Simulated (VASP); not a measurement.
# ZrB in VASP: further runs, part 2 of 2

VASP 6.6.1.

## Step 4: Single point, PBE (atoms moved at random and the cell strained at random)

The input, INCAR:

```
SYSTEM = ZrB
ALGO     = Normal         ! electronic algorithm
EDIFF    = 1E-6           ! SCF threshold, eV
ENCUT    = 520            ! plane-wave cutoff, eV
GGA      = PE             ! functional
ISIF     = 2              ! what is computed and relaxed
ISMEAR   = 0              ! smearing method
LASPH    = .TRUE.         ! aspherical terms in the spheres
LCHARG   = .FALSE.        ! write CHGCAR
LREAL    = .FALSE.        ! projectors in reciprocal space
LWAVE    = .FALSE.        ! write WAVECAR
NBANDS   = 14             ! bands
NELM     = 100            ! most SCF steps
PREC     = Accurate       ! precision mode
SIGMA    = 0.05           ! smearing width, eV
```

The input, KPOINTS:

```
k-points
0
G
  12 12 12
  0 0 0
```

The input, POSCAR:

```
ZrB
1.0
    0.0189764695      2.4281849137      2.4134171361
    2.4425747214     -0.0404901885      2.4728837942
    2.4107144384      2.4557912887     -0.0086299055
Zr B
1 1
Direct
    0.5002129428      0.5081497974      0.4972965498
   -0.0002129428     -0.0081497974      0.0027034502
```

Potentials or basis: VASP PAW PBE potentials, release 64 (Zr_sv, B).

The run is started by

```
cat potpaw_PBE.64/Zr_sv/POTCAR potpaw_PBE.64/B/POTCAR > POTCAR
mpirun -np 1 vasp_std > vasp.out
```

OUTCAR:

```text
SYSTEM = ZrB
   EDIFF = 1E-6
   ENCUT = 520
   GGA = PE
   ISIF = 2
   ISMEAR = 0
   LASPH = .TRUE.
   LREAL = .FALSE.
   NELM = 100
   PREC = Accurate

 ion  position               nearest neighbor table
   1  0.500  0.508  0.497-   2 2.39   2 2.41   2 2.44   2 2.45   2 2.48   2 2.49
   2  1.000  0.992  0.003-   1 2.39   1 2.41   1 2.44   1 2.45   1 2.48   1 2.49

  LATTYP: Found a triclinic cell.
 ALAT       =     3.4600175621
 B/A-ratio  =     1.0173336817
 C/A-ratio  =     0.9894742144
 COS(alpha) =     0.0059663518
 COS(beta)  =     0.4900415906
[... 601 lines left out ...]

  FORCE on cell =-STRESS in cart. coord.  units (eV):
  Direction    XX          YY          ZZ          XY          YZ          ZX
  --------------------------------------------------------------------------------------
  -------------------------------------------------------------------------------------
  Total        1.0029980     -0.0612026      0.3372314      0.0747597      0.2945530     -0.2508196
  in kB       55.1777312     -3.3669253     18.5520427      4.1127427     16.2041873    -13.7982914
  external PRESSURE =      23.4542829 kB  Pullay stress =       0.0000000 kB

 VOLUME and BASIS-vectors are now :
 -----------------------------------------------------------------------------
  energy-cutoff  :      520.00
  volume of cell :       29.12
      direct lattice vectors                 reciprocal lattice vectors
     0.018976469  2.428184914  2.413417136    -0.208508317  0.205416638  0.209316145
     2.442574721 -0.040490189  2.472883794     0.204225441 -0.199776130  0.199392761
     2.410714438  2.455791289 -0.008629905     0.209531599  0.200799412 -0.203675637

 POSITION                                       TOTAL-FORCE (eV/Angst)
 -----------------------------------------------------------------------------------
      2.44953      2.41529      2.45953        -0.206484      0.084107     -0.279478
      2.44816      2.39415      4.86561         0.206484     -0.084107      0.279478
 -----------------------------------------------------------------------------------
    total drift:                                0.000051     -0.000009      0.000040

  FREE ENERGIE OF THE ION-ELECTRON SYSTEM (eV)
  ---------------------------------------------------
  free  energy   TOTEN  =       -15.9849582159 eV

  energy  without entropy=      -15.9838817512  energy(sigma->0) =      -15.98441998
```

Run time: 9.7 min. Hardware: 1 thread of Intel Xeon 8259CL, shared host; peak memory 0.47 GiB.

Results:

- Free energy: -15.9850 eV
- Pressure: 2.3 GPa
- Largest force: 0.358 eV/Å
- Band gap on the k mesh: zero (an odd number of electrons rules out a gap without spin polarisation)

Forces on the atoms (eV/Å):
```
Zr  -0.206  0.084 -0.279
B    0.206 -0.084  0.279
```

Levels at points of the mesh, in eV from the Fermi level:
```
           k point  band 6  band 7  band 8  band 9  band 10  band 11
(0.00, 0.00, 0.00)    1.47    1.76    1.93    2.98     3.13     3.37
(0.50, 0.00, 0.00)   -3.83   -1.40   -1.18    4.82     5.05     6.29
(0.00, 0.50, 0.00)   -3.83   -1.10   -0.97    4.66     4.88     6.05
(0.50, 0.50, 0.00)   -0.81   -0.79    2.06    2.12     4.59     5.71
(0.00, 0.00, 0.50)   -3.83   -1.30   -1.04    4.59     5.06     6.23
(0.50, 0.00, 0.50)   -0.86   -0.82    2.03    2.23     4.60     5.74
(0.00, 0.50, 0.50)   -0.83   -0.66    1.87    2.16     4.63     5.77
(0.50, 0.50, 0.50)   -3.82   -1.37   -1.05    4.75     4.99     6.24
```

Caveat: the cell differs from its parent crystal (atoms moved at random and the cell strained at random); the stress differs along the axes, from -0 to 6 GPa; an odd number of electrons without spin polarisation forces a metal; a magnetic or distorted state may lie lower.

## Step 5: Single point, PBE, non-collinear spin, zero start, spin-orbit coupling

The input, INCAR:

```
PREC = Accurate
ENCUT = 520
EDIFF = 1E-7
ISMEAR = 0
SIGMA = 0.05
LREAL = F
LASPH = T
NELM = 150
ALGO = Normal
ISIF = 2
LWAVE = F
LCHARG = F
MAGMOM = 0 0 0 0 0 0
LORBIT = 11
LSORBIT = T
GGA_COMPAT = F
LORBMOM = T
LMAXMIX = 4
GGA = PE
NBANDS = 27
```

The input, KPOINTS:

```
Automatic mesh
0
Gamma
  12 12 12
```

The input, POSCAR:

```
ZrB
1.0
    0.0000000000      2.4521217160      2.4521217160
    2.4521217160      0.0000000000      2.4521217160
    2.4521217160      2.4521217160      0.0000000000
Zr B
1 1
Direct
    0.5000000000      0.5000000000      0.5000000000
    0.0000000000      0.0000000000      0.0000000000
```

Potentials or basis: VASP PAW PBE potentials, release 64 (Zr_sv, B).

The run is started by

```
cat potpaw_PBE.64/Zr_sv/POTCAR potpaw_PBE.64/B/POTCAR > POTCAR
mpirun -np 1 vasp_ncl > vasp.out
```

OUTCAR:

```text
PREC = Accurate
   ENCUT = 520
   EDIFF = 1E-7
   ISMEAR = 0
   LREAL = F
   LASPH = T
   NELM = 150
   ISIF = 2
   LORBIT = 11
   LSORBIT = T
   GGA = PE

 ion  position               nearest neighbor table
   1  0.500  0.500  0.500-   2 2.45   2 2.45   2 2.45   2 2.45   2 2.45   2 2.45
   2  0.000  0.000  0.000-   1 2.45   1 2.45   1 2.45   1 2.45   1 2.45   1 2.45

  LATTYP: Found a face centered cubic cell.
 ALAT       =     4.9042434320

  Lattice vectors:

 A1 = (   0.0000000000,   2.4521217160,   2.4521217160)
 A2 = (   2.4521217160,   0.0000000000,   2.4521217160)
[... 1014 lines left out ...]
     0.0000000     0.0000000     0.0000000     0.0000000     0.0000000
 l=   3
     0.0000000     0.0000000     0.0000000     0.0000000     0.0000000     0.0000000     0.0000000
     0.0000000     0.0000000     0.0000000     0.0000000     0.0000000     0.0000000     0.0000000
     0.0000000     0.0000000     0.0000000     0.0000000     0.0000000     0.0000000     0.0000000
     0.0000000     0.0000000     0.0000000     0.0000000     0.0000000     0.0000000     0.0000000
     0.0000000     0.0000000     0.0000000     0.0000000     0.0000000     0.0000000     0.0000000
     0.0000000     0.0000000     0.0000000     0.0000000     0.0000000     0.0000000     0.0000000
     0.0000000     0.0000000     0.0000000     0.0000000     0.0000000     0.0000000     0.0000000

 total charge

# of ion       s       p       d       tot
------------------------------------------
    1        2.179   6.014   1.633   9.825
    2        0.767   1.012   0.000   1.779
--------------------------------------------------
tot          2.946   7.026   1.633  11.604

 magnetization (x)

# of ion       s       p       d       tot
------------------------------------------
    1        0.000   0.000   0.000   0.000
    2        0.000   0.000   0.000   0.000
--------------------------------------------------
tot          0.000   0.000   0.000   0.000

 magnetization (y)

# of ion       s       p       d       tot
------------------------------------------
    1        0.000   0.000   0.000   0.000
    2       -0.000   0.000   0.000  -0.000
--------------------------------------------------
tot         -0.000   0.000   0.000   0.000

 magnetization (z)

# of ion       s       p       d       tot
------------------------------------------
    1       -0.000   0.000  -0.000  -0.000
    2       -0.000   0.000   0.000  -0.000
--------------------------------------------------
tot         -0.000   0.000  -0.000  -0.000
```

OSZICAR:

```text
N       E                     dE             d eps       ncg     rms          rms(c)
DAV:   1     0.115739404769E+03    0.11574E+03   -0.77103E+03  3888   0.110E+03
DAV:   2    -0.882678813067E+01   -0.12457E+03   -0.11925E+03  4531   0.320E+02
DAV:   3    -0.177287007777E+02   -0.89019E+01   -0.87803E+01  6811   0.638E+01
DAV:   4    -0.179688757489E+02   -0.24017E+00   -0.23954E+00  5002   0.102E+01
DAV:   5    -0.179742396178E+02   -0.53639E-02   -0.53634E-02  5693   0.112E+00    0.174E+01
DAV:   6    -0.160734276731E+02    0.19008E+01   -0.34369E+00  4290   0.150E+01    0.574E+00
DAV:   7    -0.160783606797E+02   -0.49330E-02   -0.38343E-01  5718   0.387E+00    0.271E+00
DAV:   8    -0.160791411811E+02   -0.78050E-03   -0.29675E-02  4480   0.146E+00    0.350E-01
DAV:   9    -0.160790625749E+02    0.78606E-04   -0.21285E-03  5347   0.331E-01    0.220E-01
DAV:  10    -0.160791478369E+02   -0.85262E-04   -0.12697E-04  4761   0.108E-01    0.902E-02
DAV:  11    -0.160792007759E+02   -0.52939E-04   -0.11105E-04  4447   0.123E-01    0.110E-02
DAV:  12    -0.160792007934E+02   -0.17486E-07   -0.79114E-06  4942   0.235E-02    0.107E-02
DAV:  13    -0.160791994425E+02    0.13509E-05   -0.95278E-07  4537   0.886E-03    0.116E-03
DAV:  14    -0.160791994049E+02    0.37581E-07   -0.36171E-08  2559   0.163E-03
   1 F= -.16079199E+02 E0= -.16078659E+02  d E =-.108036E-02  mag=     0.0000    -0.0000    -0.0000
```

Run time: 4.2 min. Hardware: 1 thread of Intel Xeon 8259CL, shared host; peak memory 0.29 GiB.

Results:

```yaml
Free_energy: -16.0792 eV
Pressure: 0.1 GPa
Net_moment: 0.00 μB per cell
Valence_electrons_inside_the_program's_atomic_spheres: Zr 9.82; B 1.78
```

Moments on the atoms (μB; x, y, z):
```
Zr  0.00 0.00 0.00
B   0.00 0.00 0.00
```

## Step 6: Overview

```tsv
spin	cell	gap on the mesh (eV)	pressure (GPa)	largest force (eV/Å)
off	a = 3.468, b = 3.485 Å, angles 59.8, 59.7, 59.8°, 2 atoms, atomic positions A	none	0.1	-
off	a = 3.450, b = 3.421, c = 3.511 Å, angles 59.8, 59.3, 59.0°, 2 atoms, atomic positions B	none	3.9	0.58
off	a = 3.424, b = 3.476, c = 3.441 Å, angles 61.2, 59.5, 60.2°, 2 atoms, atomic positions C	none	2.3	0.36
non-collinear, zero start, SOC	a = 3.468 Å, angles 60.0°, 2 atoms, atomic positions A	-	0.1	-
```

Alike in all rows: task single point; level PBE; potentials or basis VASP PAW PBE potentials, release 64 (Zr_sv, B); k mesh 12 × 12 × 12; cutoff (eV) 520; smearing gaussian 0.05 eV.

Caveats: an odd number of electrons without spin polarisation forces a metal (at least some runs); a magnetic or distorted state may lie lower (at least some runs); the cell stands under pressure (at least some runs); the stress differs along the axes, from -0 to 6 GPa (at least some runs).

Total energies depend on the potentials used, so only differences within one code and one set of settings carry meaning.
